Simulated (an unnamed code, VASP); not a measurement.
One calculation of Si2Ni, two programs

The input INCAR:

```
  AGGAC = 1.0
  AGGAX = 1.0
  ALDAC = 0.0
  ALDAX = 1.0
  ALGO = Normal
  EDIFF = 1E-6
  ENCUT = 690
  GGA = B5
  GGA_COMPAT = F
  ISIF = 2
  ISMEAR = -1
  ISPIN = 2
  LASPH = T
  LCHARG = F
  LMAXMIX = 4
  LORBIT = 11
  LREAL = F
  LWAVE = F
  MAGMOM = 1 0 0
  NBANDS = 24
  NELM = 200
  PREC = Accurate
  SIGMA = 0.05
```

The input KPOINTS:

```
k-points
0
Gamma
  9 9 9
```

File POSCAR:

```
Si2Ni
1.0
    0.0000000000      2.7030000000      2.7030000000
    2.7030000000      0.0000000000      2.7030000000
    2.7030000000      2.7030000000      0.0000000000
Ni Si
1 2
Direct
    0.0000000000      0.0000000000      0.0000000000
    0.7500000000      0.7500000000      0.7500000000
    0.2500000000      0.2500000000      0.2500000000
```

File input.yaml:

```yaml
crystal:
  lattice:
    - [0.0, 2.703, 2.703]
    - [2.703, 0.0, 2.703]
    - [2.703, 2.703, 0.0]
  atoms:
    - { symbol: Ni, position: [0.0, 0.0, 0.0], spin: 1.0 }
    - { symbol: Si, position: [0.75, 0.75, 0.75] }
    - { symbol: Si, position: [0.25, 0.25, 0.25] }
hamiltonian:
  xc: blyp
  pseudopotentials: { kind: paw }
magnetization:
  spin_polarized: true
kpoints:
  mp_grid: { grid: [9, 9, 9] }
  band_path:
    path:
      - [[0.0, 0.0, 0.0], [0.5, 0.0, 0.5], [0.5, 0.25, 0.75], [0.375, 0.375, 0.75], [0.0, 0.0, 0.0], [0.5, 0.5, 0.5], [0.625, 0.25, 0.625], [0.5, 0.25, 0.75], [0.5, 0.5, 0.5], [0.375, 0.375, 0.75]]
      - [[0.625, 0.25, 0.625], [0.5, 0.0, 0.5]]
    npoints: 14
scf:
  occupations: { method: fermi_dirac, width: 0.05 }
  n_extra_bands: 7
output:
  forces: true
  stress: true
  eigenvalues: true
  fatbands: true
  write_density: true
  write_potential: true
  elf: true
  volumetric_format: npy
```

Alike in both runs: functional BLYP; k mesh 9 × 9 × 9; occupations fermi-dirac, width 0.05 eV; collinear spin.

```csv
,VASP,unnamed code
version,VASP 6.6.1,unnamed code
potentials or method,"VASP PAW PBE potentials, release 64 (Ni_sv_GW, Si)",unnamed-code PAW
plane-wave cutoff (eV),690,420
valence electrons in the cell,26,26
task,single point,band structure
```

```csv
,VASP,unnamed code,unnamed code less VASP
gap on the k mesh at the Fermi level (eV),none,none,-
pressure (GPa),11.6,11.1,-0.44
net moment per atom (μB),0.00,0.00,-0.001
```

VASP's potentials were made for PBE, not for BLYP. A gap of «none» marks a metal or a gap that the smearing closes.

How long it took:

- unnamed code: 2.4 s of wall time on 2 threads of an AMD EPYC 9R45 (Zen 5), started by `dft run input.yaml --threads 2 --pin off --max-ram 5632MiB --backend cpu --events-out ev --progress --plain --runs-dir out`.

Each time is that of a single run on a host shared with other jobs, which can slow it. A time includes anything else that the run computed. The unnamed code was a development build. These times show the scale of the cost.
